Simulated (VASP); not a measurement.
# Mg6ZrN (Fm-3m) in VASP: further runs

Mg6ZrN is run at these levels: PBE; tasks: relaxation of cell and atoms, single point.

Program: VASP 6.6.1. These are calculated values, not measurements. Logs are shortened: lines on timing, memory, paths and dates and some standing lists are left out, and cuts for length are marked.

**1. The cell of the first run**

It takes space group Fm-3m (No. 225, cubic). Conventional cell: a = 8.300 Å, b = 8.300 Å, c = 8.300 Å, α = 90.00°, β = 90.00°, γ = 90.00°. Mg (site symmetry mmm) has 8 Mg at 2.93 Å and 2 Zr at 2.93 Å and 2 N at 2.93 Å within 3.9 Å. Zr (site symmetry m-3m) has 12 Mg at 2.93 Å within 3.9 Å. N (site symmetry m-3m) has 12 Mg at 2.93 Å within 3.9 Å.

The cell was generated, and may not be a known phase.

**2. Relaxation of cell and atoms, PBE**

INCAR reads:

```
SYSTEM = Mg6ZrN
  ALGO = Normal
  EDIFF = 1E-7
  EDIFFG = -0.08
  ENCUT = 600
  GGA = PE
  GGA_COMPAT = .False.
  IBRION = 2
  ISIF = 3
  ISMEAR = 0
  LASPH = .True.
  LCHARG = .False.
  LREAL = .False.
  LWAVE = .False.
  NELM = 120
  NELMIN = 4
  NSW = 36
  PREC = Accurate
  SIGMA = 0.2
```

KPOINTS reads:

```
k-points
0
Gamma
  4 4 4
  0 0 0
```

POSCAR reads:

```
Mg6ZrN
1.0
    0.0000000000      4.1499120700      4.1499120700
    4.1499120700      0.0000000000      4.1499120700
    4.1499120700      4.1499120700      0.0000000000
Mg Zr N
6 1 1
Direct
    0.5000000000      0.0000000000      0.0000000000
    0.0000000000      0.5000000000      0.5000000000
    0.0000000000      0.5000000000      0.0000000000
    0.5000000000      0.0000000000      0.5000000000
    0.0000000000      0.0000000000      0.5000000000
    0.5000000000      0.5000000000      0.0000000000
    0.0000000000      0.0000000000      0.0000000000
    0.5000000000      0.5000000000      0.5000000000
```

Potentials or basis: VASP PAW PBE potentials, release 64 (Mg, Zr_sv, N).

The run is started by

```bash
> cat potpaw_PBE.64/Mg/POTCAR potpaw_PBE.64/Zr_sv/POTCAR potpaw_PBE.64/N/POTCAR > POTCAR
> mpirun -np 1 vasp_std > vasp.out
```

OUTCAR:

```text
SYSTEM = Mg6ZrN
   EDIFF = 1E-7
   EDIFFG = -0.08
   ENCUT = 600
   GGA = PE
   IBRION = 2
   ISIF = 3
   ISMEAR = 0
   LASPH = .True.
   LREAL = .False.
   NELM = 120
   NELMIN = 4
   NSW = 36
   PREC = Accurate

 ion  position               nearest neighbor table
   1  0.500  0.000  0.000-   4 2.93   6 2.93   7 2.93   4 2.93   5 2.93   3 2.93   6 2.93   3 2.93
                             5 2.93   7 2.93
   2  0.000  0.500  0.500-   3 2.93   5 2.93   3 2.93   6 2.93   7 2.93   4 2.93   5 2.93   7 2.93
                             4 2.93   6 2.93
   3  0.000  0.500  0.000-   2 2.93   6 2.93   7 2.93   2 2.93   5 2.93   1 2.93   5 2.93   7 2.93
                             1 2.93   6 2.93
   4  0.500  0.000  0.500-   1 2.93   5 2.93   1 2.93   6 2.93   7 2.93   2 2.93   6 2.93   2 2.93
                             5 2.93   7 2.93
   5  0.000  0.000  0.500-   2 2.93   4 2.93   7 2.93   1 2.93   3 2.93   7 2.93   2 2.93   3 2.93
                             1 2.93   4 2.93
   6  0.500  0.500  0.000-   1 2.93   3 2.93   2 2.93   4 2.93   1 2.93   4 2.93   7 2.93   2 2.93
                             3 2.93   7 2.93
   7  0.000  0.000  0.000-   1 2.93   3 2.93   5 2.93   2 2.93   4 2.93   5 2.93   2 2.93   3 2.93
                             6 2.93   1 2.93   4 2.93   6 2.93
   8  0.500  0.500  0.500-

  LATTYP: Found a face centered cubic cell.
 ALAT       =     8.2998241400

  Lattice vectors:

 A1 = (   0.0000000000,   4.1499120700,   4.1499120700)
 A2 = (   4.1499120700,   0.0000000000,   4.1499120700)
 A3 = (   4.1499120700,   4.1499120700,   0.0000000000)

Analysis of symmetry for initial positions (statically):
=====================================================================
 Subroutine PRICEL returns:
 Original cell was already a primitive cell.

 Routine SETGRP: Setting up the symmetry group for a
 face centered cubic supercell.

 Subroutine GETGRP returns: Found 48 space group operations
 (whereof 48 operations were pure point group operations)
 out of a pool of 48 trial point group operations.

The static configuration has the point symmetry O_h .

Analysis of symmetry for dynamics (positions and initial velocities):
=====================================================================
 Subroutine PRICEL returns:
 Original cell was already a primitive cell.

 Routine SETGRP: Setting up the symmetry group for a
 face centered cubic supercell.

 Subroutine GETGRP returns: Found 48 space group operations
 (whereof 48 operations were pure point group operations)
 out of a pool of 48 trial point group operations.

The dynamic configuration has the point symmetry O_h .

 Subroutine INISYM returns: Found 48 space group operations
 (whereof 48 operations are pure point group operations),
 and found     1 'primitive' translations

----------------------------------------------------------------------------------------

                                     Primitive cell

  volume of cell :     142.9377

  direct lattice vectors                    reciprocal lattice vectors
     0.000000000  4.149912070  4.149912070    -0.120484481  0.120484481  0.120484481
     4.149912070  0.000000000  4.149912070     0.120484481 -0.120484481  0.120484481
     4.149912070  4.149912070  0.000000000     0.120484481  0.120484481 -0.120484481

  length of vectors
     5.868861932  5.868861932  5.868861932     0.208685242  0.208685242  0.208685242

  position of ions in fractional coordinates (direct lattice)
     0.500000000  0.000000000  0.000000000
     0.000000000  0.500000000  0.500000000
     0.000000000  0.500000000  0.000000000
     0.500000000  0.000000000  0.500000000
     0.000000000  0.000000000  0.500000000
     0.500000000  0.500000000  0.000000000
     0.000000000  0.000000000  0.000000000
     0.500000000  0.500000000  0.500000000

  ion indices of the primitive-cell ions
[... 97 lines left out ...]
 Gauss-broadening in eV      SIGMA  =   0.20
  energy-cutoff  :      600.00
  volume of cell :      142.94
 maximum number of plane-waves:      4802
 NGX is ok and might be reduce to    48

--------------------------------------- Ionic step        1  -------------------------------------------

 number of electron      29.0000001 magnetization

 Free energy of the ion-electron system (eV)
  ---------------------------------------------------
  ext. energy  EPLUGINS =         0.00000000
  ---------------------------------------------------
  free energy    TOTEN  =       -21.23274613 eV

  energy without entropy =      -21.11348932  energy(sigma->0) =      -21.17311773

 E-fermi :   4.1583     XC(G=0):  -9.5872

 val. band max:        4.1419425619   @ k =  -0.2500   0.5000   0.2500
 cond. band min:       4.2016134049   @ k =  -0.2500   0.5000   0.2500
 fundamental gap:      0.0596708430
 Fermi energy:         4.1582936016

 k-point     1 :       0.0000    0.0000    0.0000
  band No.  band energies     occupation
      1     -44.0119      2.00000
      2     -22.1461      2.00000
      3     -22.1461      2.00000
      4     -22.1461      2.00000
      5      -8.3025      2.00000
      6      -2.0350      2.00000
[... 153 lines left out ...]
      6      -0.5988      2.00000
[... 11 lines left out ...]
     18       6.6850      0.00000
     19       6.6850      0.00000

------------------------ aborting loop because EDIFF is reached ----------------------------------------

  FORCE on cell =-STRESS in cart. coord.  units (eV):
  Direction    XX          YY          ZZ          XY          YZ          ZX
  --------------------------------------------------------------------------------------
  -------------------------------------------------------------------------------------
  Total        8.3682309      8.3682309      8.3682309      0.0000000      0.0000000     -0.0000000
  in kB       93.7988599     93.7988599     93.7988599      0.0000000      0.0000000     -0.0000000
  external PRESSURE =      93.7988599 kB  Pullay stress =       0.0000000 kB

 VOLUME and BASIS-vectors are now :
 -----------------------------------------------------------------------------
  energy-cutoff  :      600.00
  volume of cell :      142.94
      direct lattice vectors                 reciprocal lattice vectors
     0.000000000  4.149912070  4.149912070    -0.120484481  0.120484481  0.120484481
     4.149912070  0.000000000  4.149912070     0.120484481 -0.120484481  0.120484481
     4.149912070  4.149912070  0.000000000     0.120484481  0.120484481 -0.120484481

 POSITION                                       TOTAL-FORCE (eV/Angst)
 -----------------------------------------------------------------------------------
      0.00000      2.07496      2.07496        -0.000000     -0.000000      0.000000
      4.14991      2.07496      2.07496         0.000000     -0.000000     -0.000000
      2.07496      0.00000      2.07496         0.000000      0.000000      0.000000
      2.07496      4.14991      2.07496        -0.000000     -0.000000     -0.000000
      2.07496      2.07496      0.00000         0.000000      0.000000      0.000000
      2.07496      2.07496      4.14991        -0.000000      0.000000      0.000000
      0.00000      0.00000      0.00000         0.000000      0.000000      0.000000
      4.14991      4.14991      4.14991         0.000000     -0.000000      0.000000
 -----------------------------------------------------------------------------------
    total drift:                               -0.000000     -0.000000     -0.000000

  FREE ENERGIE OF THE ION-ELECTRON SYSTEM (eV)
  ---------------------------------------------------
  free  energy   TOTEN  =       -21.2327461308 eV

  energy  without entropy=      -21.1134893205  energy(sigma->0) =      -21.17311773

--------------------------------------- Ionic step        2  -------------------------------------------

 number of electron      29.0000000 magnetization

 Free energy of the ion-electron system (eV)
  ---------------------------------------------------
  ext. energy  EPLUGINS =         0.00000000
  ---------------------------------------------------
  free energy    TOTEN  =       -21.83071038 eV

  energy without entropy =      -21.68960432  energy(sigma->0) =      -21.76015735

 E-fermi :   3.1767     XC(G=0):  -9.0563

 val. band max:        3.1581778645   @ k =  -0.2500   0.5000   0.2500
 cond. band min:       3.2420939709   @ k =  -0.2500   0.5000   0.2500
 fundamental gap:      0.0839161064
 Fermi energy:         3.1766774186

 k-point     1 :       0.0000    0.0000    0.0000
  band No.  band energies     occupation
      1     -45.4559      2.00000
      2     -23.5145      2.00000
      3     -23.5145      2.00000
      4     -23.5145      2.00000
      5      -8.8612      2.00000
      6      -2.6327      2.00000
[... 153 lines left out ...]
      6      -1.1507      2.00000
[... 11 lines left out ...]
     18       5.4101      0.00000
     19       5.4101      0.00000

------------------------ aborting loop because EDIFF is reached ----------------------------------------

  FORCE on cell =-STRESS in cart. coord.  units (eV):
  Direction    XX          YY          ZZ          XY          YZ          ZX
  --------------------------------------------------------------------------------------
  -------------------------------------------------------------------------------------
  Total        0.0565772      0.0565772      0.0565772      0.0000000      0.0000000      0.0000000
  in kB        0.5470951      0.5470951      0.5470951      0.0000000      0.0000000      0.0000000
  external PRESSURE =       0.5470951 kB  Pullay stress =       0.0000000 kB

 VOLUME and BASIS-vectors are now :
 -----------------------------------------------------------------------------
  energy-cutoff  :      600.00
  volume of cell :      165.69
      direct lattice vectors                 reciprocal lattice vectors
     0.000000000  4.359329950  4.359329950    -0.114696526  0.114696526  0.114696526
     4.359329950  0.000000000  4.359329950     0.114696526 -0.114696526  0.114696526
     4.359329950  4.359329950  0.000000000     0.114696526  0.114696526 -0.114696526

 POSITION                                       TOTAL-FORCE (eV/Angst)
 -----------------------------------------------------------------------------------
      4.35933      6.53899      2.17966        -0.000000      0.000000     -0.000000
      4.35933      6.53899      6.53899        -0.000000      0.000000     -0.000000
      2.17966      4.35933      6.53899         0.000000     -0.000000     -0.000000
      6.53899      4.35933      6.53899        -0.000000     -0.000000      0.000000
      2.17966      2.17966      0.00000        -0.000000      0.000000     -0.000000
      2.17966      2.17966      4.35933         0.000000     -0.000000     -0.000000
      4.35933      4.35933      0.00000        -0.000000      0.000000     -0.000000
      4.35933      4.35933      4.35933        -0.000000     -0.000000      0.000000
 -----------------------------------------------------------------------------------
    total drift:                                0.000000      0.000000     -0.000000

  FREE ENERGIE OF THE ION-ELECTRON SYSTEM (eV)
  ---------------------------------------------------
  free  energy   TOTEN  =       -21.8307103800 eV

  energy  without entropy=      -21.6896043236  energy(sigma->0) =      -21.76015735

 reached required accuracy - stopping structural energy minimisation
```

Run time: 2 min. Hardware: 1 thread of Intel Xeon 8481C, shared host; peak memory 0.35 GiB.

What came out:

| Item | Value |
| --- | --- |
| Free energy | -21.8307 eV |
| Relaxed volume | 20.71 Å³/atom |
| Relaxed cell | a = 6.165 Å, b = 6.165 Å, c = 6.165 Å, α = 60.00°, β = 60.00°, γ = 60.00° |
| Space group after relaxing (to 0.1 Å) | Fm-3m (No. 225) |
| Energy gained by relaxing | 74.7 meV/atom |
| Ionic steps | 2 |
| Pressure after relaxing | 0.1 GPa |
| Band gap on the k mesh | zero (an odd number of electrons rules out a gap without spin polarisation) |

The path:
```csv
step,energy change (eV),largest force (eV/Å),pressure (GPa),volume (Å³)
1,0.0000,0.0000,9.38,142.94
2,-0.5980,0.0000,0.05,165.69
```

Final structure:
```xyz
8
Lattice="0.0000 4.3593 4.3593 4.3593 0.0000 4.3593 4.3593 4.3593 0.0000" Properties=species:S:1:pos:R:3 pbc="T T T"
Mg    4.3593    6.5390    2.1797
Mg    4.3593    6.5390    6.5390
Mg    2.1797    4.3593    6.5390
Mg    6.5390    4.3593    6.5390
Mg    2.1797    2.1797    0.0000
Mg    2.1797    2.1797    4.3593
Zr    4.3593    4.3593    0.0000
N     4.3593    4.3593    4.3593
```

Caveat: the volume moved by over 15 % at a fixed basis, so the end points are rough.

**3. Single point, PBE**

This run uses another cell than the first one, of 32.40 Å³/atom.

INCAR reads:

```
ALGO = Normal
EDIFF = 1E-6
ENCUT = 600
GGA = PE
GGA_COMPAT = False
ISIF = 2
ISMEAR = 0
LASPH = True
LCHARG = False
LREAL = False
LWAVE = False
NBANDS = 24
NELM = 120
PREC = Accurate
SIGMA = 0.2
```

KPOINTS reads:

```
k-points
0
Gamma
  3 3 3
```

POSCAR reads:

```
Mg6ZrN
1.0
    0.0000000000      5.0604666854      5.0604666854
    5.0604666854      0.0000000000      5.0604666854
    5.0604666854      5.0604666854      0.0000000000
Mg Zr N
6 1 1
Direct
    0.7856901565      0.2143098435      0.7856901565
    0.2143098435      0.2143098435      0.7856901565
    0.2143098435      0.7856901565      0.2143098435
    0.2143098435      0.7856901565      0.7856901565
    0.7856901565      0.2143098435      0.2143098435
    0.7856901565      0.7856901565      0.2143098435
    0.5000000000      0.5000000000      0.5000000000
    0.0000000000      0.0000000000      0.0000000000
```

Potentials or basis: VASP PAW PBE potentials, release 64 (Mg, Zr_sv, N).

The run is started by

```bash
> cat potpaw_PBE.64/Mg/POTCAR potpaw_PBE.64/Zr_sv/POTCAR potpaw_PBE.64/N/POTCAR > POTCAR
> mpirun -np 1 vasp_std > vasp.out
```

Run time: 80 s. Hardware: 1 thread of Intel Xeon (Emerald Rapids), shared host; peak memory 0.51 GiB.

Results (log left out):

```yaml
Free_energy: -20.9454 eV
Pressure: 0.3 GPa
Largest_force: 0.014 eV/Å
Band_gap_on_the_k_mesh: zero (an odd number of electrons rules out a gap without spin polarisation)
```

Forces in eV/Å, atoms in the order of the input:
```
Mg   0.000  0.014  0.000
Mg   0.000  0.000 -0.014
Mg   0.000 -0.014  0.000
Mg   0.014  0.000  0.000
Mg  -0.014  0.000  0.000
Mg   0.000  0.000  0.014
Zr   0.000  0.000  0.000
N    0.000  0.000  0.000
```

Levels at points of the mesh, in eV from the Fermi level:
```
           k point  band 11  band 12  band 13  band 14  band 15  band 16  band 17  band 18
(0.00, 0.00, 0.00)    -0.64    -0.37    -0.37    -0.37     0.33     0.33     0.33     0.95
```

[end of part 1 of 2]

The gap in the log of VASP goes by the Fermi energy; the results here count the filled bands.